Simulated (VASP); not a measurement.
Write the native input for VASP 6.6.1 that does the following.

| Property | Result |
| --- | --- |
| Task | single point |
| Functional | LDA |
| Potentials or basis | VASP PAW LDA potentials, release 64 (Ta_pv, As) |
| Cutoff | 520 eV |
| k mesh | 16 × 16 × 16 |
| Occupations | gaussian, width 0.05 eV |
| Spin | no spin polarisation |
| Dipole correction | no |
| Further INCAR settings | ALGO = Normal; EDIFF = 1e-06; NBANDS = 24 |

The structure of TaAs lies in POSCAR:

```
TaAs
1.0
   -1.7218133622      1.7218133622      5.8679415361
    1.7218133622     -1.7218133622      5.8679415361
    1.7218133622      1.7218133622     -5.8679415361
Ta As
2 2
Direct
    0.5000249295      1.0000249295      0.5000000000
    0.7500249295      0.7500249295      0.0000000000
    0.0825744905      0.5825744905      0.5000000000
    0.3325744905      0.3325744905      0.0000000000
```

One way to write it, as run:

INCAR

```
ALGO = Normal ; EDIFF = 1E-6
ENCUT = 520 ; GGA = CA
ISIF = 2 ; ISMEAR = 0
LASPH = T ; LCHARG = F
LREAL = F ; LWAVE = F
NBANDS = 24 ; NELM = 80
PREC = Accurate ; SIGMA = 0.05
```

KPOINTS

```
k-points
0
Gamma
  16 16 16
```

Potentials or basis: VASP PAW LDA potentials, release 64 (Ta_pv, As).

The run is started by

```console
$ cat potpaw_LDA.64/Ta_pv/POTCAR potpaw_LDA.64/As/POTCAR > POTCAR
$ mpirun -np 1 vasp_std > vasp.out
```

Results of the run:

| Property | Result |
| --- | --- |
| Pressure | -6.6 GPa |
| Largest force | 0.004 eV/Å |
| Band gap on the k mesh | zero (bands 16 and 17 overlap by 0.08 eV) |

Caveat: the cell stands under tension; spin-orbit coupling is left out, which moves the levels of the heavy elements.

Run time: 15 min on 1 thread of Intel(R) Xeon(R) Platinum 8488C (Sapphire Rapids), with other jobs on the host, peak memory 0.66 GiB.
